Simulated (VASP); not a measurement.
Input of a VASP 6.6.1 run:

File INCAR:

```
SYSTEM = AlN
  PREC = Accurate
  ENCUT = 520
  EDIFF = 1E-6
  ISMEAR = 0
  SIGMA = 0.02
  LREAL = .False.
  LASPH = .True.
  NELM = 120
  ALGO = Normal
  ISIF = 2
  LWAVE = .False.
  LCHARG = .False.
  LDIPOL = .True.
  IDIPOL = 3
  DIPOL = 0.5 0.5 0.500
  GGA = PE
  NBANDS = 11
  GGA_COMPAT = .False.
  NELMDL = -8
```

The input KPOINTS:

```
Automatic mesh
0
Gamma
  9 9 1
  0 0 0
```

The input POSCAR:

```
AlN
1.0
    2.9820000000      0.0000000000      0.0000000000
   -1.4910000000      2.5824877541      0.0000000000
    0.0000000000      0.0000000000     28.0000000000
Al N
1 1
Direct
    0.3333333333      0.6666666667      0.5153035714
    0.6666666667      0.3333333333      0.4846964286
```

Potentials or basis: VASP PAW PBE potentials, release 64 (Al, N).

The run is started by

```bash
$ cat potpaw_PBE.64/Al/POTCAR potpaw_PBE.64/N/POTCAR > POTCAR
$ mpirun -np 1 vasp_std > vasp.out
```

(1) Predict the largest force.

(2) Predict the band gap on the k mesh.

Answers

(1) 4.981 eV/Å.

(2) zero (filled and empty bands touch).

Time and hardware: the PBE single point behind this (2 atoms in its input) took 94 s on one MPI rank of Intel Xeon 8481C. The host was shared with other jobs.
